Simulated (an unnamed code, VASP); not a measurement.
# One calculation of BaF2, two programs

INCAR

```
SYSTEM = BaF2
PREC = Accurate
ENCUT = 600
EDIFF = 1E-6
ISMEAR = 0
SIGMA = 0.05
LREAL = .FALSE.
LASPH = .TRUE.
NELM = 120
ALGO = Normal
ISIF = 2
LWAVE = .FALSE.
LCHARG = .FALSE.
GGA = PE
NBANDS = 19
GGA_COMPAT = .FALSE.
```

The input KPOINTS:

```
regular mesh
0
G
  6 6 6
  0 0 0
```

File POSCAR:

```
BaF2
1.0
    0.0000000000      2.9450475000      3.2550525000
    2.9450475000      0.0000000000      3.2550525000
    2.9450475000      2.9450475000      0.0000000000
Ba F
1 2
Direct
    0.0000000000      0.0000000000      0.0000000000
    0.2500000000      0.2500000000      0.2500000000
    0.7500000000      0.7500000000      0.7500000000
```

Input for the unnamed code:

```yaml
crystal:
  lattice:
    - [0.0, 2.9450475, 3.2550525]
    - [2.9450475, 0.0, 3.2550525]
    - [2.9450475, 2.9450475, 0.0]
  atoms:
    - { symbol: Ba, position: [0.0, 0.0, 0.0] }
    - { symbol: F, position: [0.25, 0.25, 0.25] }
    - { symbol: F, position: [0.75, 0.75, 0.75] }
basis:
  ecutwfc: 420
kpoints:
  mp_grid: { grid: [6, 6, 6] }
hamiltonian:
  xc: pbe
scf:
  occupations: { method: gaussian, width: 0.05 }
output:
  forces: true
  stress: true
  eigenvalues: true
```

Change from the starting cell: strain -0.050 along x and y, +0.050 along z, atoms carried along.

Alike in both runs: task single point; functional PBE; k mesh 6 × 6 × 6; occupations gaussian, width 0.05 eV; no spin polarisation.

```csv
,VASP,unnamed code
version,VASP 6.6.1,unnamed code
potentials or method,"VASP PAW PBE potentials, release 64 (Ba_sv, F), cutoff 600 eV","scalar-relativistic, plane waves, PAW"
valence electrons in the cell,24,24
```

VASP gave:

| Property | Result |
| --- | --- |
| gap on the k mesh at the Fermi level (eV) | 6.76 |
| least direct gap on the mesh (eV) | 6.82 |
| pressure (GPa) | 5.9 |
| traceless stress, the component that is largest in VASP (GPa) | -3.34 |

Problem. Estimate the unnamed code's values.

Solution. gap on the k mesh at the Fermi level (eV): 6.84; least direct gap on the mesh (eV): 6.92; pressure (GPa): 4.6; traceless stress, the component that is largest in VASP (GPa): -3.47.

With one functional, cell and mesh, what is left measures potentials, basis and numerics.

Neither program's run includes spin-orbit coupling.

Cost of the runs:

- unnamed code: 1.9 s of wall time on 1 thread of an Intel Xeon Platinum 8259CL (Skylake/Cascade Lake), started by `dft run input.yaml --threads 1 --pin off --max-ram 2560MiB --backend cpu --events-out ev --progress --plain --runs-dir out`.

Each time is that of a single run on a host shared with other jobs, which can slow it. A run may also have computed things that aren't shown. The unnamed code was a development build.
